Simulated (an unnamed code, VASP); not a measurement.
**As in VASP and in the unnamed code**

INCAR

```
PREC = Accurate
ENCUT = 400
EDIFF = 1E-6
ISMEAR = 0
SIGMA = 0.04
LREAL = False
LASPH = True
NELM = 120
ALGO = Normal
ISIF = 2
LWAVE = False
LCHARG = False
LDIPOL = True
IDIPOL = 3
DIPOL = 0.5 0.5 0.681
NBANDS = 22
GGA_COMPAT = False
NELMDL = -8
```

KPOINTS

```
Automatic mesh
0
Gamma
  12 12 1
```

POSCAR

```
As
1.0
    3.5128969272      0.0000000000      0.0000000000
   -1.7564484636      3.0422579798      0.0000000000
    0.0000000000      0.0000000000     23.6230301333
As
2
Direct
    0.6666666667      0.3333333333      0.6520749652
    0.0000000000      1.0000000000      0.7108740044
```

Input for the unnamed code:

```yaml
crystal:
  lattice:
    - [3.5128969272, 0.0, 0.0]
    - [-1.7564484636, 3.0422579798, 0.0]
    - [0.0, 0.0, 23.6230301333]
  atoms:
    - { symbol: As, position: [0.6666666667, 0.3333333333, 0.6520749652] }
    - { symbol: As, position: [0.0, 1.0, 0.7108740044] }
basis:
  ecutwfc: 420
kpoints:
  mp_grid: { grid: [12, 12, 1] }
hamiltonian:
  xc: lda
  pseudopotentials: { kind: paw, paw: { folder: soft_1 } }
scf:
  occupations: { method: gaussian, width: 0.04 }
  n_extra_bands: 6
  max_iter: 160
output:
  forces: true
  eigenvalues: true
  write_density: true
  write_potential: true
  elf: true
  volumetric_format: npy
efield:
  axis: 3
  dipole_correction: true
```

Alike in both runs: task single point; functional LDA; k mesh 12 × 12 × 1; occupations gaussian, width 0.04 eV; no spin polarisation.

```csv
,VASP,unnamed code
version,VASP 6.6.1,unnamed code
potentials or method,"VASP PAW LDA potentials, release 64 (As_d)","scalar-relativistic, plane waves, PAW"
plane-wave cutoff (eV),400,420
valence electrons in the cell,30,30
```

The unnamed code gave:

```
gap on the k mesh at the Fermi level (eV) : 1.39
least direct gap on the mesh (eV)         : 2.09
rms of the force components (eV/Å)        : 0.057
```

Problem. Which values does VASP return?

Solution. gap on the k mesh at the Fermi level (eV): 1.40; least direct gap on the mesh (eV): 2.10; rms of the force components (eV/Å): 0.021.

The unnamed code warns that its potentials were made for another functional, while VASP's fit it. LDA's correlation is that of Perdew and Zunger in VASP and of Perdew and Wang (1992) in the unnamed code. Atom by atom the forces differ by 0.036 eV/Å (rms over components). The unnamed code's warnings: xc potential rough in thin density.

Run times:

|  | VASP | unnamed code |
| --- | --- | --- |
| wall time | not given | 1.4 s |
| run on | 1 core | 4 threads |
| processor | Intel Xeon Platinum 8259CL (Skylake/Cascade Lake) | Intel Xeon 6975P-C (Granite Rapids) |
| launch command | `mpirun -np 1 vasp_std > vasp.out` | `dft run input.yaml --threads 4 --pin off --max-ram 11264MiB --backend cpu --events-out ev --progress --plain --runs-dir out` |

Each run was timed once on a shared host, so it is rough. A time includes anything else that the run computed. The unnamed code was a development build. These times show the scale of the cost.
